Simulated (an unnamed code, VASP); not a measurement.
**CsBr in VASP and in the unnamed code**

```
Cs Br
1.0
     4.35292    0.00000    0.00000
     0.00000    4.35292    0.00000
     0.00000    0.00000    4.35292
Cs Br
1 1
Cartesian
  0.0000 0.0000 0.0000
  2.1765 2.1765 2.1765
```

Alike in both runs: task single point; functional PBEsol; k mesh 6 × 6 × 6; no spin polarisation.

|  | VASP | unnamed code |
| --- | --- | --- |
| version | VASP 6.6.1 | unnamed code |
| potentials or method | VASP PAW PBE potentials, release 64 (Cs_sv, Br), cutoff 500 eV | scalar-relativistic, plane waves, PAW |
| occupations | gaussian, width 0.01 eV | fixed |
| valence electrons in the cell | 16 | 16 |

The unnamed code gave:

| Property | Result |
| --- | --- |
| gap on the k mesh at the Fermi level (eV) | 4.16 |
| pressure (GPa) | -1.0 |

Q: Estimate VASP's values.

A: gap on the k mesh at the Fermi level (eV): 4.15; pressure (GPa): -1.0.

VASP's potentials were made for PBE, not for PBEsol.

Neither program's run includes spin-orbit coupling.

How long it took:

|  | VASP | unnamed code |
| --- | --- | --- |
| wall time | not given | 1.8 s |
| run on | 1 core | 1 thread |
| processor | AMD EPYC 7R13 | AMD EPYC 7R43 (Zen 3) |
| launch command | `mpirun -np 1 vasp_std > vasp.out` | `dft run input.yaml --threads 1 --pin off --max-ram 1228MiB --backend cpu --events-out ev --progress --plain --runs-dir out` |

Each time is that of a single run on a host shared with other jobs, which can slow it. A time includes anything else that the run computed. The unnamed code was a development build.
